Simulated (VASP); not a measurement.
# Ta4Ti: single point with PBE

The system is Ta4Ti.

```
CELL_PARAMETERS angstrom
4.35490 0.00000 0.00000
0.00000 4.35490 0.00000
0.00000 0.00000 4.35490
ATOMIC_POSITIONS crystal
Ti 0.50000 0.50000 0.50000
Ta 0.00000 0.00000 0.00000
Ta 0.50000 0.50000 0.00000
Ta 0.50000 0.00000 0.50000
Ta 0.00000 0.50000 0.50000
```

The cell was generated, and may not be a known phase.

```json
{"Program": "VASP 6.6.1", "Task": "single point", "Functional": "PBE", "Potentials or basis": "VASP PAW PBE potentials, release 64 (Ti_sv, Ta_pv)", "Cutoff": "520 eV", "k mesh": "4 × 4 × 4", "Occupations": "gaussian, width 0.1 eV", "Spin": "no spin polarisation"}
```

- Pressure: 41.8 GPa
- Band gap on the k mesh: zero (bands 28 and 29 overlap by 0.29 eV)

Levels at points of the mesh, in eV from the Fermi level:
```
           k point  band 26  band 27  band 28  band 29  band 30  band 31
(0.00, 0.00, 0.00)    -0.63    -0.63    -0.63     2.35     2.35     2.35
(0.50, 0.00, 0.00)    -1.28    -1.28    -0.03     0.84     1.30     1.30
(0.50, 0.50, 0.00)    -0.87    -0.73    -0.73     1.28     1.28     1.33
(0.50, 0.50, 0.50)    -0.08     0.19     0.19     1.03     1.03     1.03
```

Wall time 86 s on 1 thread of Intel Xeon 8259CL, with other jobs on the host, peak memory 0.18 GiB.

Caveat: the k points lie up to 0.36 Å⁻¹ apart; spin-orbit coupling is left out, which moves the levels of the heavy elements.
